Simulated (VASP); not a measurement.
Here is a VASP 6.6.1 calculation.

The input INCAR:

```
SYSTEM = ZnCu
ALGO = Fast
EDIFF = 1E-7
ENCUT = 520
GGA = PE
ISIF = 2
ISMEAR = 0
LASPH = .TRUE.
LCHARG = .FALSE.
LREAL = .FALSE.
LWAVE = .FALSE.
NBANDS = 18
NELM = 80
PREC = Accurate
SIGMA = 0.15
```

File KPOINTS:

```
k-points
0
G
  16 16 16
  0 0 0
```

File POSCAR:

```
ZnCu
1.0
    2.8713750000      0.0000000000      0.0000000000
    0.0000000000      2.8713750000      0.0000000000
    0.0000000000      0.0000000000      2.7977500000
Zn Cu
1 1
Direct
    0.5000000000      0.5000000000      0.5000000000
    0.0000000000      0.0000000000      0.0000000000
```

Potentials or basis: VASP PAW PBE potentials, release 64 (Zn, Cu).

Launch:

```bash
$ cat potpaw_PBE.64/Zn/POTCAR potpaw_PBE.64/Cu/POTCAR > POTCAR
$ mpirun -np 1 vasp_std > vasp.out
```

Task: What does it give for the band gap on the k mesh?

Result: Zero (an odd number of electrons rules out a gap without spin polarisation).

Task: What does it give for the pressure?

Result: 19.8 GPa.

Stress tensor (GPa, compression positive):
```
19.70  0.00  0.00
 0.00 19.70  0.00
 0.00  0.00 19.88
```

Caveat: the cell differs from its parent crystal (strain -0.025 along x and y, -0.050 along z); the cell stands under pressure.

The PBE single point behind this (2 atoms in its input) took 7.3 min (wall time) on one MPI rank of AMD EPYC 7571. The host was shared with other jobs, which can slow a run.
